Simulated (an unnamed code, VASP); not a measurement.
# Two plane-wave programs on AlRu

```
Ru Al
1.0
     2.99160    0.00000    0.00000
     0.00000    2.99160    0.00000
     0.00000    0.00000    2.99160
Ru Al
1 1
Direct
  0.50000 0.50000 0.50000
  0.00000 0.00000 0.00000
```

Alike in both runs: task relaxation of cell and atoms; functional PBE; dispersion D4; k mesh 9 × 9 × 9; occupations fermi-dirac, width 0.05 eV; no spin polarisation.

|  | VASP | unnamed code |
| --- | --- | --- |
| version | VASP 6.6.1 | unnamed code |
| potentials or method | VASP PAW PBE potentials, release 64 (Ru_pv, Al) | unnamed-code PAW |
| plane-wave cutoff (eV) | 500 | 420 |
| valence electrons in the cell | 17 | 19 |

|  | VASP | unnamed code | unnamed code less VASP |
| --- | --- | --- | --- |
| gap on the k mesh at the Fermi level, each at its own relaxed structure (eV) | none | none | - |
| relaxed volume (Å³/atom) | 13.20 | 13.21 | +0.002 |
| relaxed length of the cell vector where the two differ most in proportion (Å) | 2.978 | 2.978 | +0.0002 |

A gap of «none» marks a metal or a gap that the smearing closes. VASP's potentials hold 17 valence electrons a cell and the unnamed code's 19, so a difference there can come from the potentials and not from the codes.

Noted on the unnamed code's run: the plane-wave basis is chosen anew once the cell has moved, so the energies of steps on either side of that aren't comparable.

Cost of the runs:

|  | VASP | unnamed code |
| --- | --- | --- |
| wall time | not given | 6 s |
| run on | 1 core | 2 threads |
| processor | Intel Xeon 8259CL | Intel Xeon at 2.5 GHz (Skylake/Cascade Lake) |
| launch command | `mpirun -np 1 vasp_std > vasp.out` | `dft run input.yaml --threads 2 --pin off --max-ram 5632MiB --backend cpu --events-out ev --progress --plain --runs-dir out` |

Each run was timed once on a shared host, so it is rough. The unnamed code's time covers its whole relaxation, of 4 steps. The unnamed code was a development build.
